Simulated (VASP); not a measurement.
# MgGeSb2 (R3m) in VASP: notebook

Runs on MgGeSb2. Level: PBE. Tasks: single point.

All numbers are computed with VASP 6.6.1; they aren't measurements. Logs are shortened: lines on timing, memory, paths and dates and some standing lists are left out, and cuts for length are marked.

**1. The cell of the first run**

Symmetry: R3m, No. 160, trigonal system. The conventional cell has a = 4.474 Å, b = 4.474 Å, c = 22.114 Å, α = 90.00°, β = 90.00°, γ = 120.00°. Mg (site symmetry 3m) has 4 Sb at 2.71 to 2.90 Å within 3.6 Å. Ge (site symmetry 3m) has 4 Sb at 2.59 to 2.79 Å within 3.4 Å. Sb (site symmetry 3m) has 1 Ge at 2.59 Å and 3 Mg at 2.71 Å within 3.4 Å. Sb (site symmetry 3m) has 3 Ge at 2.79 Å and 1 Mg at 2.90 Å within 3.7 Å.

**2. Single point, PBE**

File INCAR:

```
SYSTEM = MgGeSb2
PREC     = Accurate       ! precision mode
ENCUT    = 600            ! plane-wave cutoff, eV
EDIFF    = 1E-6           ! SCF threshold, eV
ISMEAR   = -1             ! smearing method
SIGMA    = 0.001          ! smearing width, eV
LREAL    = .False.        ! projectors in reciprocal space
LASPH    = .True.         ! aspherical terms in the spheres
NELM     = 120            ! most SCF steps
ALGO     = Normal         ! electronic algorithm
ISIF     = 2              ! what is computed and relaxed
LWAVE    = .False.        ! write WAVECAR
LCHARG   = .False.        ! write CHGCAR
GGA      = PE             ! functional
NBANDS   = 21             ! bands
GGA_COMPAT= .False.
```

File KPOINTS:

```
Automatic mesh
0
Gamma
  4 4 4
  0 0 0
```

File POSCAR:

```
MgGeSb2
1.0
    2.2368272248      1.2914328004      7.3713003762
   -2.2368272248      1.2914328004      7.3713003762
    0.0000000000     -2.5828656008      7.3713003762
Mg Ge Sb
1 1 2
Direct
    1.0058516103      0.0058516103      0.0058516103
    0.4932466676      0.4932466676      0.4932466676
    0.3763498914      0.3763498914      0.3763498914
    0.8745518306      0.8745518306      0.8745518306
```

Potentials or basis: VASP PAW PBE potentials, release 64 (Mg, Ge_d, Sb).

On the command line:

```
$ cat potpaw_PBE.64/Mg/POTCAR potpaw_PBE.64/Ge_d/POTCAR potpaw_PBE.64/Sb/POTCAR > POTCAR
$ mpirun -np 1 vasp_std > vasp.out
```

OUTCAR:

```text
SYSTEM = MgGeSb2
   PREC = Accurate
   ENCUT = 600
   EDIFF = 1E-6
   ISMEAR = -1
   LREAL = .False.
   LASPH = .True.
   NELM = 120
   ISIF = 2
   GGA = PE

 ion  position               nearest neighbor table
   1  0.006  0.006  0.006-   3 2.71   3 2.71   3 2.71   4 2.90
   2  0.493  0.493  0.493-   3 2.59   4 2.79   4 2.79   4 2.79
   3  0.376  0.376  0.376-   2 2.59   1 2.71   1 2.71   1 2.71
   4  0.875  0.875  0.875-   2 2.79   2 2.79   2 2.79   1 2.90

  LATTYP: Found a trigonal (rhomboedric) cell.
 ALAT       =     7.8107146887
 COS(alpha) =     0.8359737608

  Lattice vectors:

 A1 = (   2.2368272248,   1.2914328004,   7.3713003762)
 A2 = (  -2.2368272248,   1.2914328004,   7.3713003762)
 A3 = (   0.0000000000,  -2.5828656008,   7.3713003762)

Analysis of symmetry for initial positions (statically):
=====================================================================
 Subroutine PRICEL returns:
 Original cell was already a primitive cell.

 Routine SETGRP: Setting up the symmetry group for a
 trigonal (rhombohedral) supercell.

 Subroutine GETGRP returns: Found  6 space group operations
 (whereof  6 operations were pure point group operations)
 out of a pool of 12 trial point group operations.

The static configuration has the point symmetry C_3v.

Analysis of symmetry for dynamics (positions and initial velocities):
=====================================================================
 Subroutine PRICEL returns:
 Original cell was already a primitive cell.

 Routine SETGRP: Setting up the symmetry group for a
 trigonal (rhombohedral) supercell.

 Subroutine GETGRP returns: Found  6 space group operations
 (whereof  6 operations were pure point group operations)
 out of a pool of 12 trial point group operations.

The dynamic configuration has the point symmetry C_3v.

 Subroutine INISYM returns: Found  6 space group operations
 (whereof  6 operations are pure point group operations),
 and found     1 'primitive' translations

----------------------------------------------------------------------------------------

                                     Primitive cell

  volume of cell :     127.7614

  direct lattice vectors                    reciprocal lattice vectors
     2.236827225  1.291432800  7.371300376     0.223530899  0.129055625  0.045220425
    -2.236827225  1.291432800  7.371300376    -0.223530899  0.129055625  0.045220425
     0.000000000 -2.582865601  7.371300376     0.000000000 -0.258111249  0.045220425

  length of vectors
     7.810714689  7.810714689  7.810714689     0.262042561  0.262042561  0.262042561

  position of ions in fractional coordinates (direct lattice)
     0.005851610  0.005851610  0.005851610
     0.493246668  0.493246668  0.493246668
     0.376349891  0.376349891  0.376349891
     0.874551831  0.874551831  0.874551831

  ion indices of the primitive-cell ions
   primitive index   ion index
                 1           1
                 2           2
                 3           3
                 4           4

----------------------------------------------------------------------------------------

 KPOINTS: Automatic mesh

Automatic generation of k-mesh.
 Grid dimensions read from file:
 generate k-points for:    4    4    4

 Generating k-lattice:

  Cartesian coordinates                     Fractional coordinates (reciprocal lattice)
     0.055882725  0.032263906  0.011305106     0.250000000  0.000000000  0.000000000
    -0.055882725  0.032263906  0.011305106     0.000000000  0.250000000  0.000000000
     0.000000000 -0.064527812  0.011305106     0.000000000  0.000000000  0.250000000

  Length of vectors
     0.065510640  0.065510640  0.065510640

  Shift w.r.t. Gamma in fractional coordinates (k-lattice)
     0.000000000  0.000000000  0.000000000

 Subroutine IBZKPT returns following result:
 ===========================================

 Found     13 irreducible k-points:

 Following reciprocal coordinates:
            Coordinates               Weight
  0.000000  0.000000  0.000000      1.000000
  0.250000  0.000000  0.000000      6.000000
  0.500000  0.000000  0.000000      3.000000
  0.250000  0.250000  0.000000      6.000000
  0.500000  0.250000  0.000000     12.000000
 -0.250000  0.250000  0.000000      6.000000
  0.500000  0.500000  0.000000      3.000000
  0.250000  0.250000  0.250000      2.000000
  0.500000  0.250000  0.250000      6.000000
 -0.250000  0.250000  0.250000      6.000000
  0.500000  0.500000  0.250000      6.000000
 -0.250000  0.500000  0.250000      6.000000
  0.500000  0.500000  0.500000      1.000000
   k-points           NKPTS =     13   k-points in BZ     NKDIM =     13   number of bands    NBANDS=     21
   number of dos      NEDOS =    301   number of ions     NIONS =      4
   total plane-waves  NPLWV = 262144
   dimension x,y,z NGX =    64 NGY =   64 NGZ =   64
   dimension x,y,z NGXF=   128 NGYF=  128 NGZF=  128
   ions per type =               1   1   2
   NGX,Y,Z   is equivalent  to a cutoff of  13.62, 13.62, 13.62 a.u.
   NGXF,Y,Z  is equivalent  to a cutoff of  27.24, 27.24, 27.24 a.u.
 SYSTEM =  MgGeSb2
   PREC   = accura    normal or accurate (medium, high low for compatibility)
   ISTART =      0    job   : 0-new  1-cont  2-samecut
   ICHARG =      2    charge: 1-file 2-atom 10-const
   ISPIN  =      1    spin polarized calculation?
   LNONCOLLINEAR =      F non collinear calculations
   LSORBIT =      F    spin-orbit coupling
   LASPH  =      T    aspherical Exc in radial PAW
   ENCUT  =  600.0 eV  44.10 Ry    6.64 a.u.  15.60 15.60 15.60*2*pi/ulx,y,z
   NELM   =    120;   NELMIN=  2; NELMDL= -5     # of ELM steps
   EDIFF  = 0.1E-05   stopping-criterion for ELM
   LREAL  =      F    real-space projection
   EDIFFG = 0.1E-04   stopping-criterion for IOM
   NSW    =      0    number of steps for IOM
   IBRION =     -1    ionic relax: 0-MD 1-quasi-New 2-CG
   NFREE  =      0    steps in history (QN), initial steepest desc. (CG)
   ISIF   =      2    stress and relaxation
   ISYM   =      2    0-nonsym 1-usesym 2-fastsym
   POTIM  = 0.5000    time-step for ionic-motion
   TEBEG  =    0.0;   TEEND  =   0.0 temperature during run
   PSTRESS=    0.0 pullay stress
   NELECT =      26.0000    total number of electrons
   NUPDOWN=      -1.0000    fix difference up-down
   EMIN   =  10.00;   EMAX   =-10.00  energy-range for DOS
   EFERMI =   0.00;   METHOD = LEGACY
   ISMEAR =    -1;   SIGMA  =   0.00  broadening in eV -4-tet -1-fermi 0-gaus
   EFERMI_NEDOS =   21; number of points for ismear=-14 and -15
   IALGO  =     38    algorithm
   IMIX   =      4    mixing-type and parameters
     AMIX     =   0.40;   BMIX     =  1.00
     AMIX_MAG =   1.60;   BMIX_MAG =  1.00
  volume/ion in A,a.u.               =      31.94       215.54
  Fermi-wavevector in a.u.,A,eV,Ry     =   0.962940  1.819694 12.616060  0.927254
  Thomas-Fermi vector in A             =   2.092443
   LORBIT       =      0    0 simple, 1 ext, 2 COOP (PROOUT), +10 PAW based schemes
   GGA     = PE    functional components
   LHFCALC =     F    Hartree Fock is set to
   AEXX    =    0.0000 exact exchange contribution
   IVDW    =     0    specifies the selected vdW correction
   LEPSILON=     F    determine dielectric tensor
   LRPA    =     F    only Hartree local field effects (RPA)
 non-spin polarized calculation
  energy-cutoff  :      600.00
  volume of cell :      127.76
 maximum number of plane-waves:      4285
 NGX is ok and might be reduce to    64
   NGX = 31   NGY = 31   NGZ = 31

 number of electron      25.9999997 magnetization

 Free energy of the ion-electron system (eV)
  ---------------------------------------------------
  ext. energy  EPLUGINS =         0.00000000
  ---------------------------------------------------
  free energy    TOTEN  =       -14.22453392 eV

  energy without entropy =      -14.22449060  energy(sigma->0) =      -14.22451226

 E-fermi :   3.7400     XC(G=0):  -8.3976

 val. band max:        3.5564044550   @ k =   0.2500   0.2500   0.0000
 cond. band min:       3.7399803588   @ k =   0.5000   0.5000   0.5000
 fundamental gap:      0.1835759038
 Fermi energy:         3.7399803588

 k-point     1 :       0.0000    0.0000    0.0000
  band No.  band energies     occupation
      1     -21.2021      2.00000
      2     -21.2021      2.00000
      3     -21.1799      2.00000
      4     -21.1717      2.00000
      5     -21.1717      2.00000
      6      -7.6245      2.00000
[... 13 lines left out ...]
     20       8.5685      0.00000
     21       9.4851      0.00000

 k-point     2 :       0.2500    0.0000    0.0000
  band No.  band energies     occupation
      1     -21.2026      2.00000
      2     -21.2012      2.00000
      3     -21.1792      2.00000
      4     -21.1722      2.00000
      5     -21.1719      2.00000
      6      -7.1436      2.00000
[... 13 lines left out ...]
     20       9.8298      0.00000
     21       9.8303      0.00000

 k-point     3 :       0.5000    0.0000    0.0000
  band No.  band energies     occupation
      1     -21.2030      2.00000
      2     -21.2003      2.00000
      3     -21.1786      2.00000
      4     -21.1727      2.00000
      5     -21.1721      2.00000
      6      -6.2500      2.00000
[... 13 lines left out ...]
     20       9.2123      0.00000
     21      10.2004      0.00000
[... 193 lines left out ...]
 k-point    12 :      -0.2500    0.5000    0.2500
  band No.  band energies     occupation
      1     -21.2027      2.00000
      2     -21.2006      2.00000
      3     -21.1786      2.00000
      4     -21.1726      2.00000
      5     -21.1722      2.00000
      6      -6.2746      2.00000
[... 13 lines left out ...]
     20       9.4681      0.00000
     21      10.0056      0.00000

 k-point    13 :       0.5000    0.5000    0.5000
  band No.  band energies     occupation
      1     -21.2021      2.00000
      2     -21.2021      2.00000
      3     -21.1799      2.00000
      4     -21.1717      2.00000
      5     -21.1717      2.00000
      6      -7.5367      2.00000
[... 13 lines left out ...]
     20       8.9666      0.00000
     21       9.5058      0.00000

------------------------ aborting loop because EDIFF is reached ----------------------------------------

  FORCE on cell =-STRESS in cart. coord.  units (eV):
  Direction    XX          YY          ZZ          XY          YZ          ZX
  --------------------------------------------------------------------------------------
  -------------------------------------------------------------------------------------
  Total        1.1441234      1.1441234      1.1074254      0.0000000      0.0000000      0.0000000
  in kB       14.3477518     14.3477518     13.8875444      0.0000000      0.0000000      0.0000000
  external PRESSURE =      14.1943494 kB  Pullay stress =       0.0000000 kB

 VOLUME and BASIS-vectors are now :
 -----------------------------------------------------------------------------
  energy-cutoff  :      600.00
  volume of cell :      127.76
      direct lattice vectors                 reciprocal lattice vectors
     2.236827225  1.291432800  7.371300376     0.223530899  0.129055625  0.045220425
    -2.236827225  1.291432800  7.371300376    -0.223530899  0.129055625  0.045220425
     0.000000000 -2.582865601  7.371300376     0.000000000 -0.258111249  0.045220425

 POSITION                                       TOTAL-FORCE (eV/Angst)
 -----------------------------------------------------------------------------------
      0.00000      0.00000      0.12940         0.000000      0.000000     -0.108431
      0.00000      0.00000     10.90761         0.000000     -0.000000      0.344364
      0.00000      0.00000      8.32256         0.000000      0.000000     -0.180846
      0.00000      0.00000     19.33975         0.000000     -0.000000     -0.055087
 -----------------------------------------------------------------------------------
    total drift:                               -0.000000      0.000000     -0.002237

  FREE ENERGIE OF THE ION-ELECTRON SYSTEM (eV)
  ---------------------------------------------------
  free  energy   TOTEN  =       -14.2245339218 eV

  energy  without entropy=      -14.2244906001  energy(sigma->0) =      -14.22451226
```

Wall time 1.7 min (1 thread of Intel Xeon (Emerald Rapids), shared host); peak memory 0.56 GiB.

Results:

```
Free energy            : -14.2245 eV
Pressure               : 1.4 GPa
Largest force          : 0.344 eV/Å
Band gap on the k mesh : zero (bands 13 and 14 overlap by 0.55 eV)
```

Forces on the atoms (eV/Å):
```
Mg   0.000  0.000 -0.108
Ge   0.000  0.000  0.344
Sb   0.000  0.000 -0.181
Sb   0.000  0.000 -0.055
```

Caveat: the k points lie up to 0.41 Å⁻¹ apart, too coarse for converged energies and pressures of a metal; spin-orbit coupling is left out, which moves the levels of the heavy elements.

**3. Single point, PBE**

File INCAR:

```
PREC = Accurate ; ENCUT = 600
EDIFF = 1E-6 ; ISMEAR = 1
SIGMA = 0.5 ; LREAL = False
LASPH = True ; NELM = 120
ALGO = Normal ; ISIF = 2
LWAVE = False ; LCHARG = False
GGA = PE ; NBANDS = 21
GGA_COMPAT = False
```

File KPOINTS:

```
Automatic mesh
0
Gamma
  4 4 4
```

POSCAR is that of step 2.

Potentials or basis: VASP PAW PBE potentials, release 64 (Mg, Ge_d, Sb).

On the command line:

```
$ cat potpaw_PBE.64/Mg/POTCAR potpaw_PBE.64/Ge_d/POTCAR potpaw_PBE.64/Sb/POTCAR > POTCAR
$ mpirun -np 1 vasp_std > vasp.out
```

It took 1.7 min on 1 thread of Intel Xeon 8481C, shared host; peak memory 0.56 GiB.

The run converged. Its results:

```yaml
Free_energy: -14.2195 eV
Pressure: 1.5 GPa
Largest_force: 0.396 eV/Å
Band_gap_on_the_k_mesh: zero (bands 13 and 14 overlap by 0.49 eV)
```

Forces on the atoms (eV/Å):
```
Mg   0.000  0.000 -0.170
Ge   0.000  0.000  0.396
Sb   0.000  0.000 -0.154
Sb   0.000  0.000 -0.073
```

Stress tensor (GPa, compression positive):
```
1.53 0.00 0.00
0.00 1.53 0.00
0.00 0.00 1.45
```

Levels at points of the mesh, in eV from the Fermi level:
```tsv
k point	band 10	band 11	band 12	band 13	band 14	band 15	band 16	band 17
(0.00, 0.00, 0.00)	-1.47	-1.41	-0.37	0.25	0.25	2.11	2.11	2.51
(0.50, 0.00, 0.00)	-3.23	-2.50	-2.43	-0.78	0.67	2.94	3.22	3.99
(0.50, 0.50, 0.00)	-2.60	-2.43	-1.07	-0.47	-0.24	1.25	2.68	3.25
(0.50, 0.50, 0.50)	-1.42	-1.42	-0.49	0.03	0.03	2.44	2.44	2.89
```

Caveat: the k points lie up to 0.41 Å⁻¹ apart; semilocal functionals underestimate gaps, and a narrow one can read as zero; spin-orbit coupling is left out, which moves the levels of the heavy elements.

The gap in the log of VASP goes by the Fermi energy; the results here count the filled bands.